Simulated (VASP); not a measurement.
Ir:

```
CELL_PARAMETERS angstrom
2.49000 0.00000 0.00000
0.00000 2.49000 0.00000
0.00000 0.00000 2.49000
ATOMIC_POSITIONS crystal
Ir 0.00000 0.00000 0.00000
```

This isn't the form of Ir at room conditions, which is fcc.

- Program: VASP 6.6.1
- Task: relaxation of cell and atoms
- Functional: LDA
- Potentials or basis: VASP PAW LDA potentials, release 64 (Ir)
- Cutoff: 500 eV
- k mesh: 17 × 17 × 17
- Occupations: methfessel-paxton, width 0.05 eV
- Spin: no spin polarisation

At the start: pressure 15.5 GPa; volume 15.44 Å³/atom.

Q: How do energy, volume and symmetry change on relaxing?

A: Over 4 steps the energy falls by 34.8 meV/atom and the volume is 16.20 Å³/atom (+4.9 %); space group Pm-3m (No. 221, to 0.1 Å) before and after.

The path:
```
step  energy change (eV)  largest force (eV/Å)  pressure (GPa)  volume (Å³)
   1              0.0000                0.0000           15.54        15.44
   2              0.2916                0.0000          -31.19        19.03
   3             -0.0347                0.0000           -0.96        16.25
   4             -0.0348                0.0000           -0.08        16.20
```

Final structure:
```
CELL_PARAMETERS angstrom
2.53008 0.00000 0.00000
0.00000 2.53008 0.00000
0.00000 0.00000 2.53008
ATOMIC_POSITIONS crystal
Ir 0.00000 0.00000 0.00000
```

Time and hardware: the LDA cell relaxation behind this took 34 s of wall time on one MPI rank of Intel Xeon 8481C. The command was `mpirun -np 1 vasp_std > vasp.out`. The host was shared with other jobs, which can slow a run.
